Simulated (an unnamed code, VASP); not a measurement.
## One calculation of C, two programs

```xyz
8
Lattice="2.4606 0.0000 0.0000 -1.2303 2.1310 0.0000 0.0000 0.0000 8.4057" Properties=species:S:1:pos:R:3 pbc="T T T"
C     0.0000    0.0000    0.7321
C     0.0000    0.0000    4.9349
C     0.0000    0.0000    3.4708
C     0.0000    0.0000    7.6736
C     0.0000    1.4206    1.3456
C     1.2303    0.7103    5.5485
C     0.0000    1.4206    2.8572
C     1.2303    0.7103    7.0600
```

Change from the starting cell: mode 21 frozen in at -0.048 Å, strain +e along z and -e/2 along x and y +0.0233.

Alike in both runs: task single point; functional LDA; k mesh 12 × 12 × 4; occupations gaussian, width 0.05 eV; no spin polarisation.

|  | VASP | unnamed code |
| --- | --- | --- |
| version | VASP 6.6.1 | unnamed code |
| potentials or method | VASP PAW LDA potentials, release 64 (C), cutoff 520 eV | scalar-relativistic, plane waves, PAW |
| valence electrons in the cell | 32 | 32 |

|  | VASP | unnamed code | unnamed code less VASP |
| --- | --- | --- | --- |
| gap on the k mesh at the Fermi level (eV) | 3.14 | 3.16 | +0.014 |
| least direct gap on the mesh (eV) | 4.24 | 4.24 | -0.002 |
| pressure (GPa) | 2.1 | 0.4 | -1.67 |
| traceless stress, the component that is largest in VASP (GPa) | -25.74 | -26.03 | -0.294 |
| rms of the force components (eV/Å) | 2.001 | 1.998 | -0.0031 |

LDA's correlation is that of Perdew and Zunger in VASP and of Perdew and Wang (1992) in the unnamed code. Atom by atom the forces differ by 0.004 eV/Å (rms over components).

Run times:

|  | VASP | unnamed code |
| --- | --- | --- |
| wall time | not given | 5.9 s |
| run on | 1 core | 2 threads |
| processor | Intel Xeon Platinum 8259CL (Skylake/Cascade Lake) | Arm Neoverse N1 |
| launch command | `mpirun -np 1 vasp_std > vasp.out` | `dft run input.yaml --threads 2 --pin off --max-ram 4096MiB --backend cpu --events-out ev --progress --plain --runs-dir out` |

Each run was timed once on a shared host, so it is rough. A time includes anything else that the run computed. The unnamed code was a development build.
